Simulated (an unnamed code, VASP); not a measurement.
# PN: VASP beside the unnamed code

The input INCAR:

```
SYSTEM = PN
ALGO = Normal
EDIFF = 1E-6
EDIFFG = -0.04
ENCUT = 600
GGA = PE
IBRION = 2
ISIF = 3
ISMEAR = 0
LASPH = .TRUE.
LCHARG = .FALSE.
LREAL = .FALSE.
LWAVE = .FALSE.
NELM = 100
NSW = 90
PREC = Accurate
SIGMA = 0.1
```

The input KPOINTS:

```
k-points
0
G
  4 6 6
  0 0 0
```

File POSCAR:

```
PN
1.0
    5.5550880200      0.0000000000      0.0000000000
    0.0000000000      2.5705060200      0.0000000000
    0.0000000000      0.0000000000      3.2272151900
P N
4 4
Direct
    0.0564999900      0.7500000000      0.8499500200
    0.4435000100      0.2500000000      0.3499500200
    0.5564999900      0.7500000000      0.6500499800
    0.9435000100      0.2500000000      0.1500499800
    0.1542829900      0.2500000000      0.5311769800
    0.3457170100      0.7500000000      0.0311769800
    0.6542829900      0.2500000000      0.9688230200
    0.8457170100      0.7500000000      0.4688230200
```

Input for the unnamed code:

```yaml
crystal:
  lattice:
    - [5.55508802, 0.0, 0.0]
    - [0.0, 2.57050602, 0.0]
    - [0.0, 0.0, 3.22721519]
  atoms:
    - { symbol: P, position: [0.05649999, 0.75, 0.84995002] }
    - { symbol: P, position: [0.44350001, 0.25, 0.34995002] }
    - { symbol: P, position: [0.55649999, 0.75, 0.65004998] }
    - { symbol: P, position: [0.94350001, 0.25, 0.15004998] }
    - { symbol: "N", position: [0.15428299, 0.25, 0.53117698] }
    - { symbol: "N", position: [0.34571701, 0.75, 0.03117698] }
    - { symbol: "N", position: [0.65428299, 0.25, 0.96882302] }
    - { symbol: "N", position: [0.84571701, 0.75, 0.46882302] }
basis:
  ecutwfc: 420
kpoints:
  mp_grid: { grid: [4, 6, 6] }
hamiltonian:
  xc: pbe
scf:
  occupations: { method: gaussian, width: 0.1 }
  lower_state_search: "off"
output:
  forces: true
  stress: true
  eigenvalues: true
relax:
  adjacent_minimum: "off"
  f_tol: 0.04
  max_steps: 70
  cell: { stress_tol: 0.4 }
```

Alike in both runs: task relaxation of cell and atoms; functional PBE; k mesh 4 × 6 × 6; occupations gaussian, width 0.1 eV; no spin polarisation.

|  | VASP | unnamed code |
| --- | --- | --- |
| version | VASP 6.6.1 | unnamed code |
| potentials or method | VASP PAW PBE potentials, release 64 (P, N), cutoff 600 eV | scalar-relativistic, plane waves, PAW |
| valence electrons in the cell | 40 | 40 |

```tsv
	VASP	unnamed code	unnamed code less VASP
relaxed volume (Å³/atom)	10.21	8.89	-1.320
relaxed length of the cell vector where the two differ most in proportion (Å)	4.269	3.739	-0.5301
```

One of these differences is far larger than is usual between the two programs; its cause wasn't traced.

Noted on VASP's run: the volume moved by over 15 %.

Run times:

|  | VASP | unnamed code |
| --- | --- | --- |
| wall time | not given | 64 s |
| run on | 1 core | 1 thread |
| processor | Intel Xeon 6975P-C (Granite Rapids) | Arm Neoverse V1 |
| launch command | `mpirun -np 1 vasp_std > vasp.out` | `dft run input.yaml --threads 1 --pin off --max-ram 2560MiB --backend cpu --events-out ev --progress --plain --runs-dir out` |

Each time is that of a single run on a host shared with other jobs, which can slow it. The unnamed code's time covers its whole relaxation, of 13 steps. The unnamed code was a development build.
